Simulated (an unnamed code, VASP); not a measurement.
**SiC in VASP and in the unnamed code**

```
Si C
1.0
     3.07104    0.00000    0.00000
     0.00000    5.03531    0.00000
     0.00000    0.00000   25.52497
Si C
10 10
Direct
  0.50000 0.97692 0.28385
  0.00000 0.50953 0.30620
  0.00000 0.99497 0.37914
  0.50000 0.49989 0.41297
  0.50000 0.99752 0.48268
  0.00000 0.49752 0.51732
  0.00000 0.99989 0.58703
  0.50000 0.49497 0.62086
  0.50000 0.00953 0.69380
  0.00000 0.47692 0.71615
  0.50000 0.63461 0.27700
  0.00000 0.13521 0.30766
  0.00000 0.62130 0.37858
  0.50000 0.12306 0.41289
  0.50000 0.62199 0.48292
  0.00000 0.12199 0.51708
  0.00000 0.62306 0.58711
  0.50000 0.12130 0.62142
  0.50000 0.63522 0.69234
  0.00000 0.13461 0.72300
```

Alike in both runs: functional PBE; dispersion D3(BJ); k mesh 8 × 6 × 1; occupations gaussian, width 0.03 eV; no spin polarisation.

The unnamed code relaxed the structure, and its values are those at the end. VASP's run is a single point on that final structure, the one shown.

|  | VASP | unnamed code |
| --- | --- | --- |
| version | VASP 6.6.1 | unnamed code |
| potentials or method | VASP PAW PBE potentials, release 64 (Si, C) | scalar-relativistic, plane waves, PAW |
| plane-wave cutoff (eV) | 520 | 420 |
| valence electrons in the cell | 80 | 80 |

The unnamed code gave:

```
gap on the k mesh at the Fermi level (eV) : 1.56
least direct gap on the mesh (eV)         : 1.83
rms of the force components (eV/Å)        : 0.002
```

Task: Estimate VASP's values.

Result: gap on the k mesh at the Fermi level (eV): 1.55; least direct gap on the mesh (eV): 1.81; rms of the force components (eV/Å): 0.005.

The unnamed code's warnings: xc potential rough in thin density.

Run times:

|  | VASP | unnamed code |
| --- | --- | --- |
| wall time | not given | 21 s |
| run on | 1 core | 4 threads |
| processor | virtual AMD Turin | Intel Xeon 6975P-C (Granite Rapids) |
| launch command | `mpirun -np 1 vasp_std > vasp.out` | `dft run input.yaml --threads 4 --pin off --max-ram 10240MiB --backend cpu --events-out ev --progress --plain --runs-dir out` |

Each time is that of a single run on a shared host, so it is rough. The unnamed code's time covers its whole relaxation, of 3 steps. The unnamed code was a development build. These times show the scale of the cost.
